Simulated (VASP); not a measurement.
# Hg (P6_3/mmc) in VASP: single point with PBE

Aim: the single point of Hg with PBE.

All numbers are computed with VASP 6.6.1; they aren't measurements. Logs are shortened: lines on timing, memory, paths and dates and some standing lists are left out, and cuts for length are marked.

### 1 The cell of the first run

Symmetry: P6_3/mmc, No. 194, hexagonal system. Conventional cell: a = 3.266 Å, b = 3.266 Å, c = 5.826 Å, α = 90.00°, β = 90.00°, γ = 120.00°. Hg (site symmetry -6m2) has 12 Hg at 3.27 to 3.47 Å within 4.3 Å.

### 2 Single point, PBE

Input file INCAR:

```
SYSTEM = Hg
PREC = Accurate
ENCUT = 520
EDIFF = 1E-6
ISMEAR = -1
SIGMA = 0.05
LREAL = .False.
LASPH = .True.
NELM = 100
ALGO = Normal
ISIF = 2
LWAVE = .False.
LCHARG = .False.
GGA = PE
NBANDS = 19
```

Input file KPOINTS:

```
Automatic mesh
0
Gamma
  14 14 8
  0 0 0
```

Input file POSCAR:

```
Hg
1.0
    3.2658516595      0.0000000000      0.0000000000
   -1.6329258297      2.8283105022      0.0000000000
    0.0000000000      0.0000000000      5.8260252931
Hg
2
Direct
    0.3333333333      0.6666666667      0.2500000000
    0.6666666667      0.3333333333      0.7500000000
```

Potentials or basis: VASP PAW PBE potentials, release 64 (Hg).

Command:

```
$ cat potpaw_PBE.64/Hg/POTCAR > POTCAR
$ mpirun -np 1 vasp_std > vasp.out
```

OUTCAR:

```text
SYSTEM = Hg
   PREC = Accurate
   ENCUT = 520
   EDIFF = 1E-6
   ISMEAR = -1
   LREAL = .False.
   LASPH = .True.
   NELM = 100
   ISIF = 2
   GGA = PE

 ion  position               nearest neighbor table
   1  0.333  0.667  0.250-   2 3.47   2 3.47   2 3.47   2 3.47   2 3.47   2 3.47
   2  0.667  0.333  0.750-   1 3.47   1 3.47   1 3.47   1 3.47   1 3.47   1 3.47

  LATTYP: Found a hexagonal cell.
 ALAT       =     3.2658516595
 C/A-ratio  =     1.7839222048

  Lattice vectors:

 A1 = (   3.2658516595,   0.0000000000,   0.0000000000)
 A2 = (  -1.6329258297,   2.8283105022,   0.0000000000)
 A3 = (   0.0000000000,   0.0000000000,   5.8260252931)

Analysis of symmetry for initial positions (statically):
=====================================================================
 Subroutine PRICEL returns:
 Original cell was already a primitive cell.

 Routine SETGRP: Setting up the symmetry group for a
 hexagonal supercell.

 Subroutine GETGRP returns: Found 24 space group operations
 (whereof 12 operations were pure point group operations)
 out of a pool of 24 trial point group operations.

The static configuration has the point symmetry D_3d.
 The point group associated with its full space group is D_6h.

Analysis of symmetry for dynamics (positions and initial velocities):
=====================================================================
 Subroutine PRICEL returns:
 Original cell was already a primitive cell.

 Routine SETGRP: Setting up the symmetry group for a
 hexagonal supercell.

 Subroutine GETGRP returns: Found 24 space group operations
 (whereof 12 operations were pure point group operations)
 out of a pool of 24 trial point group operations.

The dynamic configuration has the point symmetry D_3d.
 The point group associated with its full space group is D_6h.

 Subroutine INISYM returns: Found 24 space group operations
 (whereof 12 operations are pure point group operations),
 and found     1 'primitive' translations

----------------------------------------------------------------------------------------

                                     Primitive cell

  volume of cell :      53.8141

  direct lattice vectors                    reciprocal lattice vectors
     3.265851660  0.000000000  0.000000000     0.306198843  0.176783985  0.000000000
    -1.632925830  2.828310502  0.000000000     0.000000000  0.353567969  0.000000000
     0.000000000  0.000000000  5.826025293     0.000000000  0.000000000  0.171643608

  length of vectors
     3.265851660  3.265851660  5.826025293     0.353567969  0.353567969  0.171643608

  position of ions in fractional coordinates (direct lattice)
     0.333333333  0.666666667  0.250000000
     0.666666667  0.333333333  0.750000000

  ion indices of the primitive-cell ions
   primitive index   ion index
                 1           1
                 2           2

----------------------------------------------------------------------------------------

 KPOINTS: Automatic mesh

Automatic generation of k-mesh.
 Grid dimensions read from file:
 generate k-points for:   14   14    8

 Generating k-lattice:

  Cartesian coordinates                     Fractional coordinates (reciprocal lattice)
     0.021871346  0.012627427  0.000000000     0.071428571 -0.000000000  0.000000000
     0.000000000  0.025254855  0.000000000     0.000000000  0.071428571  0.000000000
     0.000000000  0.000000000  0.021455451     0.000000000  0.000000000  0.125000000

  Length of vectors
     0.025254855  0.025254855  0.021455451

  Shift w.r.t. Gamma in fractional coordinates (k-lattice)
     0.000000000  0.000000000  0.000000000

 Subroutine IBZKPT returns following result:
 ===========================================

 Found    120 irreducible k-points:

 Following reciprocal coordinates:
            Coordinates               Weight
  0.000000  0.000000  0.000000      1.000000
  0.071429  0.000000  0.000000      6.000000
  0.142857  0.000000  0.000000      6.000000
  0.214286 -0.000000  0.000000      6.000000
  0.285714  0.000000  0.000000      6.000000
  0.357143  0.000000  0.000000      6.000000
[... 16 lines left out ...]
  0.285714  0.285714  0.000000      6.000000
  0.357143  0.285714  0.000000      6.000000
 [... further k-points ...]
   k-points           NKPTS =    120   k-points in BZ     NKDIM =    120   number of bands    NBANDS=     19
   number of dos      NEDOS =    301   number of ions     NIONS =      2
   total plane-waves  NPLWV =  27648
   dimension x,y,z NGX =    24 NGY =   24 NGZ =   48
   dimension x,y,z NGXF=    48 NGYF=   48 NGZF=   96
   ions per type =               2
   NGX,Y,Z   is equivalent  to a cutoff of  12.22, 12.22, 13.70 a.u.
   NGXF,Y,Z  is equivalent  to a cutoff of  24.43, 24.43, 27.39 a.u.
 SYSTEM =  Hg
   PREC   = accura    normal or accurate (medium, high low for compatibility)
   ISTART =      0    job   : 0-new  1-cont  2-samecut
   ICHARG =      2    charge: 1-file 2-atom 10-const
   ISPIN  =      1    spin polarized calculation?
   LNONCOLLINEAR =      F non collinear calculations
   LSORBIT =      F    spin-orbit coupling
   LASPH  =      T    aspherical Exc in radial PAW
   ENCUT  =  520.0 eV  38.22 Ry    6.18 a.u.   6.07  6.07 10.83*2*pi/ulx,y,z
   NELM   =    100;   NELMIN=  2; NELMDL= -5     # of ELM steps
   EDIFF  = 0.1E-05   stopping-criterion for ELM
   LREAL  =      F    real-space projection
   EDIFFG = 0.1E-04   stopping-criterion for IOM
   NSW    =      0    number of steps for IOM
   IBRION =     -1    ionic relax: 0-MD 1-quasi-New 2-CG
   NFREE  =      0    steps in history (QN), initial steepest desc. (CG)
   ISIF   =      2    stress and relaxation
   ISYM   =      2    0-nonsym 1-usesym 2-fastsym
   POTIM  = 0.5000    time-step for ionic-motion
   TEBEG  =    0.0;   TEEND  =   0.0 temperature during run
   PSTRESS=    0.0 pullay stress
   NELECT =      24.0000    total number of electrons
   NUPDOWN=      -1.0000    fix difference up-down
   EMIN   =  10.00;   EMAX   =-10.00  energy-range for DOS
   EFERMI =   0.00;   METHOD = LEGACY
   ISMEAR =    -1;   SIGMA  =   0.05  broadening in eV -4-tet -1-fermi 0-gaus
   EFERMI_NEDOS =   21; number of points for ismear=-14 and -15
   IALGO  =     38    algorithm
   IMIX   =      4    mixing-type and parameters
     AMIX     =   0.40;   BMIX     =  1.00
     AMIX_MAG =   1.60;   BMIX_MAG =  1.00
  volume/ion in A,a.u.               =      26.91       181.58
  Fermi-wavevector in a.u.,A,eV,Ry     =   1.250777  2.363626 21.285546  1.564444
  Thomas-Fermi vector in A             =   2.384756
   LORBIT       =      0    0 simple, 1 ext, 2 COOP (PROOUT), +10 PAW based schemes
   GGA     = PE    functional components
   LHFCALC =     F    Hartree Fock is set to
   AEXX    =    0.0000 exact exchange contribution
   IVDW    =     0    specifies the selected vdW correction
   LEPSILON=     F    determine dielectric tensor
   LRPA    =     F    only Hartree local field effects (RPA)
 non-spin polarized calculation
  energy-cutoff  :      520.00
  volume of cell :       53.81
 maximum number of plane-waves:      1482
   NGX = 13   NGY = 13   NGZ = 21

 number of electron      23.9999994 magnetization

 Free energy of the ion-electron system (eV)
  ---------------------------------------------------
  ext. energy  EPLUGINS =         0.00000000
  ---------------------------------------------------
  free energy    TOTEN  =        -0.30452214 eV

  energy without entropy =       -0.29977655  energy(sigma->0) =       -0.30214934

 E-fermi :   1.4777     XC(G=0): -10.1341

 val. band max:        1.4564226461   @ k =   0.2857   0.2857   0.2500
 cond. band min:       1.4895961706   @ k =   0.2857   0.2857   0.0000
 fundamental gap:      0.0331735245
 Fermi energy:         1.4777204108

 k-point     1 :       0.0000    0.0000    0.0000
  band No.  band energies     occupation
      1      -6.2823      2.00000
      2      -5.6901      2.00000
      3      -5.0121      2.00000
      4      -4.8152      2.00000
      5      -4.8152      2.00000
      6      -4.7460      2.00000
[... 11 lines left out ...]
     18      16.2828      0.00000
     19      16.4351      0.00000

 k-point     2 :       0.0714    0.0000    0.0000
  band No.  band energies     occupation
      1      -6.1672      2.00000
      2      -5.6255      2.00000
      3      -5.0030      2.00000
      4      -4.8211      2.00000
      5      -4.7705      2.00000
      6      -4.7612      2.00000
[... 11 lines left out ...]
     18      16.5482      0.00000
     19      16.6366      0.00000

 k-point     3 :       0.1429    0.0000    0.0000
  band No.  band energies     occupation
      1      -5.8444      2.00000
      2      -5.4663      2.00000
      3      -4.9930      2.00000
      4      -4.8247      2.00000
      5      -4.7523      2.00000
      6      -4.6429      2.00000
[... 11 lines left out ...]
     18      15.2040      0.00000
     19      16.0228      0.00000

 k-point     4 :       0.2143   -0.0000    0.0000
  band No.  band energies     occupation
      1      -5.4629      2.00000
      2      -5.3504      2.00000
      3      -4.9294      2.00000
      4      -4.7824      2.00000
      5      -4.7190      2.00000
      6      -4.5527      2.00000
[... 11 lines left out ...]
     18      14.5302      0.00000
     19      15.0783      0.00000

 k-point     5 :       0.2857    0.0000    0.0000
  band No.  band energies     occupation
      1      -5.4111      2.00000
      2      -5.3222      2.00000
      3      -4.9318      2.00000
      4      -4.7958      2.00000
      5      -4.5745      2.00000
      6      -4.5516      2.00000
[... 11 lines left out ...]
     18      14.2688      0.00000
     19      14.8376      0.00000

 k-point     6 :       0.3571    0.0000    0.0000
  band No.  band energies     occupation
      1      -5.4962      2.00000
      2      -5.3676      2.00000
      3      -5.1094      2.00000
      4      -4.6746      2.00000
      5      -4.6299      2.00000
      6      -4.6193      2.00000
[... 11 lines left out ...]
     18      13.9987      0.00000
     19      14.1181      0.00000

 k-point     7 :       0.4286   -0.0000    0.0000
  band No.  band energies     occupation
      1      -5.5643      2.00000
      2      -5.4205      2.00000
      3      -5.2237      2.00000
      4      -4.6809      2.00000
      5      -4.6668      2.00000
      6      -4.5901      2.00000
[... 11 lines left out ...]
     18      13.4517      0.00000
     19      14.0359      0.00000

 k-point     8 :       0.5000   -0.0000    0.0000
  band No.  band energies     occupation
      1      -5.5893      2.00000
      2      -5.4412      2.00000
      3      -5.2629      2.00000
      4      -4.7024      2.00000
      5      -4.6797      2.00000
      6      -4.5593      2.00000
[... 256 lines left out ...]
 k-point    20 :       0.2143    0.2143    0.0000
  band No.  band energies     occupation
      1      -5.1267      2.00000
      2      -5.0621      2.00000
      3      -5.0588      2.00000
      4      -4.7896      2.00000
      5      -4.7009      2.00000
      6      -4.6441      2.00000
[... 11 lines left out ...]
     18      10.9633      0.00000
     19      12.4301      0.00000

 k-point    21 :       0.2857    0.2143    0.0000
  band No.  band energies     occupation
      1      -5.1513      2.00000
      2      -5.1511      2.00000
      3      -5.0302      2.00000
      4      -4.8035      2.00000
      5      -4.6114      2.00000
      6      -4.6056      2.00000
[... 11 lines left out ...]
     18       9.7138      0.00000
     19      11.8524      0.00000

 k-point    22 :       0.3571    0.2143    0.0000
  band No.  band energies     occupation
      1      -5.1988      2.00000
      2      -5.1810      2.00000
      3      -5.0300      2.00000
      4      -4.7761      2.00000
      5      -4.6872      2.00000
      6      -4.5369      2.00000
[... 11 lines left out ...]
     18       9.1943      0.00000
     19      11.6231      0.00000

 k-point    23 :       0.2857    0.2857    0.0000
  band No.  band energies     occupation
      1      -5.1801      2.00000
      2      -5.0040      2.00000
      3      -4.9523      2.00000
      4      -4.8016      2.00000
      5      -4.6771      2.00000
      6      -4.5972      2.00000
[... 11 lines left out ...]
     18       8.8487      0.00000
     19      11.0668      0.00000

 k-point    24 :       0.3571    0.2857    0.0000
  band No.  band energies     occupation
      1      -5.1896      2.00000
      2      -4.9650      2.00000
      3      -4.8913      2.00000
      4      -4.7726      2.00000
      5      -4.7311      2.00000
      6      -4.6487      2.00000
[... 11 lines left out ...]
     18       8.0910      0.00000
     19      10.8296      0.00000

 [... further k-points ...]

------------------------ aborting loop because EDIFF is reached ----------------------------------------

  FORCE on cell =-STRESS in cart. coord.  units (eV):
  Direction    XX          YY          ZZ          XY          YZ          ZX
  --------------------------------------------------------------------------------------
  -------------------------------------------------------------------------------------
  Total        0.8369959      0.8369959      0.1891779      0.0000000     -0.0000000      0.0000000
  in kB       24.9194252     24.9194252      5.6322923      0.0000000     -0.0000000      0.0000000
  external PRESSURE =      18.4903809 kB  Pullay stress =       0.0000000 kB

 VOLUME and BASIS-vectors are now :
 -----------------------------------------------------------------------------
  energy-cutoff  :      520.00
  volume of cell :       53.81
      direct lattice vectors                 reciprocal lattice vectors
     3.265851660  0.000000000  0.000000000     0.306198843  0.176783985  0.000000000
    -1.632925830  2.828310502  0.000000000     0.000000000  0.353567969  0.000000000
     0.000000000  0.000000000  5.826025293     0.000000000  0.000000000  0.171643608

 POSITION                                       TOTAL-FORCE (eV/Angst)
 -----------------------------------------------------------------------------------
     -0.00000      1.88554      1.45651         0.000000     -0.000000      0.000000
      1.63293      0.94277      4.36952        -0.000000      0.000000      0.000000
 -----------------------------------------------------------------------------------
    total drift:                               -0.000000      0.000000     -0.000000

  FREE ENERGIE OF THE ION-ELECTRON SYSTEM (eV)
  ---------------------------------------------------
  free  energy   TOTEN  =        -0.3045221371 eV

  energy  without entropy=       -0.2997765496  energy(sigma->0) =       -0.30214934
```

It took 33 s on 1 thread of Intel Xeon Platinum 8488C (Sapphire Rapids), shared host; peak memory 0.24 GiB.

What came out:

```yaml
Free_energy: -0.3045 eV
Pressure: 1.8 GPa
Band_gap_on_the_k_mesh: zero (bands 12 and 13 overlap by 1.11 eV)
```

Levels at points of the mesh, in eV from the Fermi level:
```
           k point  band 10  band 11  band 12  band 13  band 14  band 15
(0.00, 0.00, 0.00)    -5.50    -5.50    -2.38    -1.06    11.52    12.98
(0.50, 0.00, 0.00)    -5.26    -1.74    -1.38     2.05     2.53     4.06
(0.00, 0.00, 0.50)    -5.64    -5.64    -5.64     4.95     4.95    13.83
(0.50, 0.00, 0.50)    -5.28    -0.80    -0.80     0.12     0.12     8.41
```

Caveat: spin-orbit coupling is left out, which moves the levels of the heavy elements.

The gap in the log of VASP goes by the Fermi energy; the results here count the filled bands.